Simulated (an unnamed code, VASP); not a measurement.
**Two plane-wave programs on BH4Pt**

Contents of INCAR:

```
SYSTEM = BH4Pt
ALGO = Normal
EDIFF = 1E-7
EDIFFG = -0.04
ENCUT = 500
GGA = PE
GGA_COMPAT = .False.
IBRION = 2
ISIF = 3
ISMEAR = 0
LASPH = .True.
LCHARG = .False.
LREAL = .False.
LWAVE = .False.
NELM = 120
NELMIN = 4
NSW = 90
PREC = Accurate
SIGMA = 0.1
```

The input KPOINTS:

```
k-points
0
Gamma
  6 6 6
  0 0 0
```

File POSCAR:

```
BH4Pt
1.0
    0.0000000000      3.0659707000      3.0659707000
    3.0659707000      0.0000000000      3.0659707000
    3.0659707000      3.0659707000      0.0000000000
B H Pt
1 4 1
Direct
    0.5000000000      0.5000000000      0.5000000000
    0.6105852000      0.6105852000      0.6105852000
    0.6105852000      0.6105852000      0.1682444100
    0.6105852000      0.1682444100      0.6105852000
    0.1682444100      0.6105852000      0.6105852000
    0.2500000000      0.2500000000      0.2500000000
```

Input for the unnamed code:

```yaml
crystal:
  lattice:
    - [0.0, 3.0659707, 3.0659707]
    - [3.0659707, 0.0, 3.0659707]
    - [3.0659707, 3.0659707, 0.0]
  atoms:
    - { symbol: B, position: [0.5, 0.5, 0.5] }
    - { symbol: H, position: [0.6105852, 0.6105852, 0.6105852] }
    - { symbol: H, position: [0.6105852, 0.6105852, 0.16824441] }
    - { symbol: H, position: [0.6105852, 0.16824441, 0.6105852] }
    - { symbol: H, position: [0.16824441, 0.6105852, 0.6105852] }
    - { symbol: Pt, position: [0.25, 0.25, 0.25] }
basis:
  ecutwfc: 420
kpoints:
  mp_grid: { grid: [6, 6, 6] }
hamiltonian:
  xc: pbe
scf:
  occupations: { method: gaussian, width: 0.1 }
  lower_state_search: "off"
output:
  forces: true
  stress: true
  eigenvalues: true
relax:
  adjacent_minimum: "off"
  f_tol: 0.04
  max_steps: 70
  cell: { stress_tol: 0.4 }
```

Alike in both runs: task relaxation of cell and atoms; functional PBE; k mesh 6 × 6 × 6; occupations gaussian, width 0.1 eV; no spin polarisation.

|  | VASP | unnamed code |
| --- | --- | --- |
| version | VASP 6.6.1 | unnamed code |
| potentials or method | VASP PAW PBE potentials, release 64 (B, H, Pt) | scalar-relativistic, plane waves, PAW |
| plane-wave cutoff (eV) | 500 | 420 |
| valence electrons in the cell | 17 | 25 |

|  | VASP | unnamed code | unnamed code less VASP |
| --- | --- | --- | --- |
| gap on the k mesh at the Fermi level, each at its own relaxed structure (eV) | none | none | - |
| relaxed volume (Å³/atom) | 7.60 | 7.67 | +0.067 |
| relaxed length of the cell vector where the two differ most in proportion (Å) | 4.010 | 4.022 | +0.0117 |

A gap of «none» marks a metal or a gap that the smearing closes. VASP's potentials hold 17 valence electrons a cell and the unnamed code's 25, so a difference there can come from the potentials and not from the codes.

Neither program's run includes spin-orbit coupling. Noted on VASP's run: the volume moved by over 15 %.

Time and hardware:

- unnamed code: 12 s of wall time on 1 thread of an Arm Neoverse V2, started by `dft run input.yaml --threads 1 --pin off --max-ram 2560MiB --backend cpu --events-out ev --progress --plain --runs-dir out`.

Each run was timed once on a host shared with other jobs, which can slow it. The unnamed code's time covers its whole relaxation, of 6 steps. The unnamed code was a development build.
